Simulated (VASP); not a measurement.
**BP: single point with RPBE**

BP:

```
B P
1.0
     0.00000    2.26900    2.26900
     2.26900    0.00000    2.26900
     2.26900    2.26900    0.00000
B P
1 1
Direct
  0.00000 0.00000 0.00000
  0.75000 0.75000 0.75000
```

```json
{
 "Program": "VASP 6.6.1",
 "Task": "single point",
 "Functional": "RPBE",
 "Potentials or basis": "VASP PAW PBE potentials, release 64 (B, P)",
 "Cutoff": "500 eV",
 "k mesh": "8 × 8 × 8",
 "Occupations": "gaussian, width 0.01 eV",
 "Spin": "no spin polarisation"
}
```

```json
{"Pressure": "3.5 GPa", "Band gap on the k mesh": "1.28 eV (least direct gap 3.39 eV)"}
```

Levels at points of the mesh, in eV from the valence-band top:
```tsv
k point	band 1	band 2	band 3	band 4	band 5	band 6	band 7	band 8
(0.00, 0.00, 0.00)	-15.48	0.00	0.00	0.00	3.39	3.39	3.39	7.42
(0.50, 0.00, 0.00)	-12.15	-9.04	-1.76	-1.76	3.79	4.70	4.70	10.22
(0.50, 0.50, 0.00)	-10.61	-8.62	-4.12	-4.12	1.33	1.70	12.16	12.16
```

Wall time 6.9 s on 1 thread of Intel(R) Xeon(R) Platinum 8259CL CPU @ 2.50GHz (Skylake/Cascade Lake), on a shared host, peak memory 0.13 GiB.

Caveat: the cell stands under pressure; the PAW data sets were made with another functional, which shifts forces and pressure a little. A k mesh can miss the band edges.
